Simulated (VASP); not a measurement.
## In14GaP16 (a cell with a defect): single point with PBE

System: In14GaP16 (a cell with a defect).

```
CELL_PARAMETERS angstrom
-5.90826 5.90826 -5.90826
5.90826 5.90826 5.90826
5.90826 -5.90826 -5.90826
ATOMIC_POSITIONS crystal
Ga 0.04208 0.03439 0.11575
In 0.99679 0.23557 0.73094
In 0.00550 0.48596 0.50506
In 0.00107 0.74222 0.25954
In 0.23385 0.99950 0.73059
In 0.25206 0.50030 0.24407
In 0.24359 0.75502 0.99487
In 0.48564 0.00495 0.50164
In 0.50297 0.25390 0.24414
In 0.49880 0.50012 0.98624
In 0.51143 0.74472 0.75698
In 0.74979 0.00465 0.25885
In 0.75291 0.23938 0.99229
In 0.74163 0.51214 0.75538
In 0.76105 0.76283 0.51189
P 0.00254 0.00416 0.77690
P 0.01939 0.23922 0.49134
P 0.99824 0.48888 0.24889
P 0.00249 0.76872 0.01655
P 0.23592 0.01369 0.48650
P 0.27521 0.27333 0.28002
P 0.24398 0.50071 0.98971
P 0.25543 0.75605 0.74804
P 0.49524 0.00099 0.24893
P 0.50059 0.24514 0.98865
P 0.47322 0.47539 0.72194
P 0.50248 0.75699 0.50329
P 0.77466 0.00108 0.01420
P 0.75315 0.25629 0.74709
P 0.75765 0.50510 0.50407
P 0.74492 0.74542 0.24920
```

```
Program                : VASP 6.6.1
Task                   : single point
Functional             : PBE
Potentials or basis    : VASP PAW PBE potentials, release 64 (Ga_d, In_d, P)
Cutoff                 : 400 eV
k mesh                 : 1 × 1 × 1, shifted
Occupations            : fermi-dirac, width 0.01 eV
Spin                   : no spin polarisation
Dipole correction      : no
Charge                 : -3
Further INCAR settings : LREAL = Auto; ALGO = Normal; EDIFF = 1e-06; NBANDS = 158; NELECT = 278.0
```

```yaml
Largest_force: 1.308 eV/Å
```

Forces in eV/Å, atoms in the order of the input:
```
Ga  -0.771  0.331  1.003
In   0.036 -0.017  0.008
In   0.021 -0.047 -0.006
In   0.140  0.102 -0.073
In  -0.047 -0.004 -0.038
In  -0.060 -0.026 -0.037
In  -0.038  0.041 -0.077
In   0.025 -0.072 -0.017
In   0.025 -0.036  0.053
In   0.011  0.009 -0.021
In  -0.052 -0.035  0.018
In   0.077  0.043 -0.126
In   0.086  0.060  0.018
In  -0.031 -0.032  0.018
In   0.035  0.001 -0.046
P    0.024 -0.008 -0.047
P    0.114  0.013 -0.083
P    0.060  0.045  0.007
P   -0.126 -0.032 -0.027
P    0.126  0.032 -0.119
P    0.244 -0.232 -0.244
P    0.011 -0.017 -0.048
P    0.003 -0.018 -0.040
P    0.007  0.012 -0.046
P    0.026 -0.028 -0.032
P    0.018 -0.021 -0.036
P   -0.047 -0.011 -0.024
P    0.056 -0.036  0.071
P    0.006 -0.026 -0.016
P    0.005 -0.018  0.033
P    0.016  0.029 -0.025
```

Levels at points of the mesh, in eV from the Fermi level:
```tsv
k point	band 135	band 136	band 137	band 138	band 139	band 140	band 141	band 142	band 143	band 144
(0.25, 0.25, 0.25)	-0.79	-0.73	-0.47	-0.33	-0.27	0.97	1.29	1.31	1.53	1.74
```

It took 5.4 min on 1 thread of Intel(R) Xeon(R) Processor (Emerald Rapids), with other jobs on the host, peak memory 0.7 GiB.

Caveat: the k points lie up to 0.75 Å⁻¹ apart; the cell carries a net charge on a neutralising background, which shifts energy and pressure; the cell is charged against a uniform background, so pressure and absolute levels hang on convention; spin-orbit coupling is left out, which moves the levels of the heavy elements.
